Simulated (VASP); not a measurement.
# SiSO in VASP: settings compared, part 2 of 2

VASP 6.6.1. Earlier steps stand in the parts before.

### Step 3. Single point, r2SCAN

POSCAR

```
SiSO
1.0
    2.9902932299      0.0000000000      0.0000000000
   -1.4951466149      2.5896699019      0.0000000000
    0.0000000000      0.0000000000     28.4059763536
Si O S
1 1 1
Direct
    0.0000000000      0.0000000000      0.3227333568
    0.3333333333      0.6666666667      0.3529197304
    0.6666666667      0.3333333333      0.2748511188
```

INCAR.step1

```
SYSTEM = SiSO
ALGO     = Normal         ! electronic algorithm
DIPOL    = 0.5 0.5 0.317
EDIFF    = 1E-4           ! SCF threshold, eV
ENCUT    = 520            ! plane-wave cutoff, eV
GGA      = PE             ! functional
IDIPOL   = 3            
ISMEAR   = 0              ! smearing method
LASPH    = .TRUE.         ! aspherical terms in the spheres
LCHARG   = .FALSE.        ! write CHGCAR
LDIPOL   = .TRUE.       
LREAL    = .FALSE.        ! projectors in reciprocal space
LWAVE    = .TRUE.         ! write WAVECAR
NBANDS   = 15             ! bands
NELM     = 60             ! most SCF steps
PREC     = Accurate       ! precision mode
SIGMA    = 0.01           ! smearing width, eV
```

INCAR.step2

```
SYSTEM = SiSO
ALGO     = Normal         ! electronic algorithm
DIPOL    = 0.5 0.5 0.317
EDIFF    = 1E-7           ! SCF threshold, eV
ENCUT    = 520            ! plane-wave cutoff, eV
IDIPOL   = 3            
ISIF     = 2              ! what is computed and relaxed
ISMEAR   = 0              ! smearing method
ISTART   = 1            
LASPH    = .TRUE.         ! aspherical terms in the spheres
LCHARG   = .FALSE.        ! write CHGCAR
LDIPOL   = .TRUE.       
LMIXTAU  = .TRUE.       
LREAL    = .FALSE.        ! projectors in reciprocal space
LWAVE    = .FALSE.        ! write WAVECAR
METAGGA  = R2SCAN         ! meta-GGA
NBANDS   = 15             ! bands
NELM     = 60             ! most SCF steps
PREC     = Accurate       ! precision mode
SIGMA    = 0.01           ! smearing width, eV
```

KPOINTS

```
k-points
0
G
  12 12 1
  0 0 0
```

Potentials or basis: VASP PAW PBE potentials, release 64 (Si, O, S).

Run with:

```sh
$ cat potpaw_PBE.64/Si/POTCAR potpaw_PBE.64/O/POTCAR potpaw_PBE.64/S/POTCAR > POTCAR
$ cp INCAR.step1 INCAR
$ mpirun -np 1 vasp_std > vasp.out
$ cp INCAR.step2 INCAR
$ mpirun -np 1 vasp_std > vasp.out
```

OUTCAR:

```text
SYSTEM = SiSO
   EDIFF = 1E-7
   ENCUT = 520
   ISIF = 2
   ISMEAR = 0
   ISTART = 1
   LASPH = .TRUE.
   LREAL = .FALSE.
   METAGGA = R2SCAN
   NELM = 60
   PREC = Accurate

 ion  position               nearest neighbor table
   1  0.000  0.000  0.323-   2 1.93   2 1.93   2 1.93   3 2.20   3 2.20   3 2.20
   2  0.333  0.667  0.353-   1 1.93   1 1.93   1 1.93
   3  0.667  0.333  0.275-   1 2.20   1 2.20   1 2.20

  LATTYP: Found a hexagonal cell.
 ALAT       =     2.9902932299
 C/A-ratio  =     9.4993949321

  Lattice vectors:

 A1 = (   2.9902932299,   0.0000000000,   0.0000000000)
 A2 = (  -1.4951466149,   2.5896699019,   0.0000000000)
 A3 = (   0.0000000000,   0.0000000000,  28.4059763536)

Analysis of symmetry for initial positions (statically):
=====================================================================
 Subroutine PRICEL returns:
 Original cell was already a primitive cell.

 Routine SETGRP: Setting up the symmetry group for a
 hexagonal supercell.

 Subroutine GETGRP returns: Found  6 space group operations
 (whereof  6 operations were pure point group operations)
 out of a pool of 24 trial point group operations.

The static configuration has the point symmetry C_3v.

Analysis of symmetry for dynamics (positions and initial velocities):
=====================================================================
 Subroutine PRICEL returns:
 Original cell was already a primitive cell.

 Routine SETGRP: Setting up the symmetry group for a
 hexagonal supercell.

 Subroutine GETGRP returns: Found  6 space group operations
 (whereof  6 operations were pure point group operations)
 out of a pool of 24 trial point group operations.

The dynamic configuration has the point symmetry C_3v.

 Subroutine INISYM returns: Found  6 space group operations
 (whereof  6 operations are pure point group operations),
 and found     1 'primitive' translations

----------------------------------------------------------------------------------------

                                     Primitive cell

  volume of cell :     219.9723

  direct lattice vectors                    reciprocal lattice vectors
     2.990293230  0.000000000  0.000000000     0.334415364  0.193074801  0.000000000
    -1.495146615  2.589669902  0.000000000     0.000000000  0.386149601  0.000000000
     0.000000000  0.000000000 28.405976354     0.000000000  0.000000000  0.035203859

  length of vectors
     2.990293230  2.990293230 28.405976354     0.386149601  0.386149601  0.035203859

  position of ions in fractional coordinates (direct lattice)
     0.000000000  0.000000000  0.322733357
     0.333333333  0.666666667  0.352919730
     0.666666667  0.333333333  0.274851119

  ion indices of the primitive-cell ions
   primitive index   ion index
                 1           1
                 2           2
                 3           3

----------------------------------------------------------------------------------------

 KPOINTS: k-points

Automatic generation of k-mesh.
 Grid dimensions read from file:
 generate k-points for:   12   12    1

 Generating k-lattice:

[... 43 lines left out ...]
   NGX,Y,Z   is equivalent  to a cutoff of  13.34, 13.34, 12.64 a.u.
   NGXF,Y,Z  is equivalent  to a cutoff of  26.69, 26.69, 25.28 a.u.
 SYSTEM =  SiSO
   PREC   = accura    normal or accurate (medium, high low for compatibility)
   ISTART =      1    job   : 0-new  1-cont  2-samecut
   ICHARG =      0    charge: 1-file 2-atom 10-const
   ISPIN  =      1    spin polarized calculation?
   LNONCOLLINEAR =      F non collinear calculations
   LSORBIT =      F    spin-orbit coupling
   LASPH  =      T    aspherical Exc in radial PAW
   ENCUT  =  520.0 eV  38.22 Ry    6.18 a.u.   5.56  5.56 52.82*2*pi/ulx,y,z
   NELM   =     60;   NELMIN=  2; NELMDL=  0     # of ELM steps
   EDIFF  = 0.1E-06   stopping-criterion for ELM
   LREAL  =      F    real-space projection
   EDIFFG = 0.1E-05   stopping-criterion for IOM
   NSW    =      0    number of steps for IOM
   IBRION =     -1    ionic relax: 0-MD 1-quasi-New 2-CG
   NFREE  =      0    steps in history (QN), initial steepest desc. (CG)
   ISIF   =      2    stress and relaxation
   ISYM   =      2    0-nonsym 1-usesym 2-fastsym
   POTIM  = 0.5000    time-step for ionic-motion
   TEBEG  =    0.0;   TEEND  =   0.0 temperature during run
   PSTRESS=    0.0 pullay stress
   NELECT =      16.0000    total number of electrons
   NUPDOWN=      -1.0000    fix difference up-down
   EMIN   =  10.00;   EMAX   =-10.00  energy-range for DOS
   EFERMI =   0.00;   METHOD = LEGACY
   ISMEAR =     0;   SIGMA  =   0.01  broadening in eV -4-tet -1-fermi 0-gaus
   EFERMI_NEDOS =   21; number of points for ismear=-14 and -15
   IALGO  =     38    algorithm
   IMIX   =      4    mixing-type and parameters
     AMIX     =   0.40;   BMIX     =  1.00
     AMIX_MAG =   1.60;   BMIX_MAG =  1.00
  volume/ion in A,a.u.               =      73.32       494.82
  Fermi-wavevector in a.u.,A,eV,Ry     =   0.683375  1.291391  6.353933  0.467001
  Thomas-Fermi vector in A             =   1.762720
   LORBIT       =      0    0 simple, 1 ext, 2 COOP (PROOUT), +10 PAW based schemes
   METAGGA = R2SCAN    functional components
   LHFCALC =     F    Hartree Fock is set to
   AEXX    =    0.0000 exact exchange contribution
   IVDW    =     0    specifies the selected vdW correction
   LEPSILON=     F    determine dielectric tensor
   LRPA    =     F    only Hartree local field effects (RPA)
 non-spin polarized calculation
 Gauss-broadening in eV      SIGMA  =   0.01
  energy-cutoff  :      520.00
  volume of cell :      219.97
 maximum number of plane-waves:      6045
 NGX is ok and might be reduce to    24
   NGX = 11   NGY = 11   NGZ =105

 number of electron      16.0000001 magnetization

 dipolmoment           0.000000      0.000000      0.015627 electrons x Angstroem

 Free energy of the ion-electron system (eV)
  ---------------------------------------------------
  ext. energy  EPLUGINS =         0.00000000
  ---------------------------------------------------
  free energy    TOTEN  =       -26.40613815 eV

  energy without entropy =      -26.40613815  energy(sigma->0) =      -26.40613815

 E-fermi :  -3.3961     XC(G=0):  -2.1803

 val. band max:       -3.4539081473   @ k =   0.0000   0.0000   0.0000
 cond. band min:      -1.6196624690   @ k =   0.0000   0.0000   0.0000
 fundamental gap:      1.8342456784
 Fermi energy:        -3.3961235726

 k-point     1 :       0.0000    0.0000    0.0000
  band No.  band energies     occupation
      1     -25.7486      2.00000
      2     -19.7790      2.00000
      3     -10.6550      2.00000
      4      -8.3591      2.00000
      5      -8.3591      2.00000
      6      -6.5225      2.00000
      7      -3.4539      2.00000
      8      -3.4539      2.00000
      9      -1.6197      0.00000
     10       2.0088      0.00000
     11       2.3152      0.00000
     12       2.5227      0.00000
     13       2.8074      0.00000
     14       3.3720      0.00000
[... 311 lines left out ...]
      2     -16.8255      2.00000
      3     -13.5074      2.00000
      4     -10.9660      2.00000
      5     -10.3380      2.00000
      6      -9.6625      2.00000
      7      -6.5673      2.00000
      8      -5.7803      2.00000
      9       0.6233      0.00000
     10       2.7622      0.00000
     11       4.3409      0.00000
     12       5.3146      0.00000
     13       8.0840      0.00000
     14       8.4317      0.00000
     15       8.5738      0.00000

------------------------ aborting loop because EDIFF is reached ----------------------------------------

 vacuum level on the upper side and lower side of the slab       (xc-potential included)         0.172        -0.185

  FORCE on cell =-STRESS in cart. coord.  units (eV):
  Direction    XX          YY          ZZ          XY          YZ          ZX
  --------------------------------------------------------------------------------------
  -------------------------------------------------------------------------------------
  Total        0.0266628      0.0266628     -0.0619638      0.0000000      0.0000000      0.0000000
  in kB        0.1941995      0.1941995     -0.4513159      0.0000000      0.0000000      0.0000000
  external PRESSURE =      -0.0209723 kB  Pullay stress =       0.0000000 kB

 VOLUME and BASIS-vectors are now :
 -----------------------------------------------------------------------------
  energy-cutoff  :      520.00
  volume of cell :      219.97
      direct lattice vectors                 reciprocal lattice vectors
     2.990293230  0.000000000  0.000000000     0.334415364  0.193074801  0.000000000
    -1.495146615  2.589669902  0.000000000     0.000000000  0.386149601  0.000000000
     0.000000000  0.000000000 28.405976354     0.000000000  0.000000000  0.035203859

 POSITION                                       TOTAL-FORCE (eV/Angst)
 -----------------------------------------------------------------------------------
      0.00000      0.00000      9.16756        -0.000000      0.000000     -0.048636
     -0.00000      1.72645     10.02503         0.000000     -0.000000      0.014984
      1.49515      0.86322      7.80741        -0.000000     -0.000000      0.033651
 -----------------------------------------------------------------------------------
    total drift:                               -0.000002      0.000002     -0.001081

  FREE ENERGIE OF THE ION-ELECTRON SYSTEM (eV)
  ---------------------------------------------------
  free  energy   TOTEN  =       -26.4061381494 eV

  energy  without entropy=      -26.4061381494  energy(sigma->0) =      -26.40613815

 vacuum level on the upper side and lower side of the slab         2.406         2.043
```

It took 4.3 min on 1 thread of Intel Xeon Platinum 8488C (Sapphire Rapids), shared host; peak memory 0.41 GiB.

Results:

```
Free energy            : -26.4061 eV
Largest force          : 0.049 eV/Å
Band gap on the k mesh : 1.83 eV
```

Forces in eV/Å, atoms in the order of the input:
```
Si   0.000  0.000 -0.049
O    0.000  0.000  0.015
S    0.000  0.000  0.034
```

Levels at points of the mesh, in eV from the valence-band top:
```tsv
k point	band 6	band 7	band 8	band 9	band 10	band 11
(0.00, 0.00, 0.00)	-3.07	0.00	0.00	1.83	5.46	5.77
(0.50, 0.00, 0.00)	-4.31	-2.70	-1.70	1.95	5.80	6.29
```

Caveat: the PAW data sets were made with another functional, which shifts forces and pressure a little.
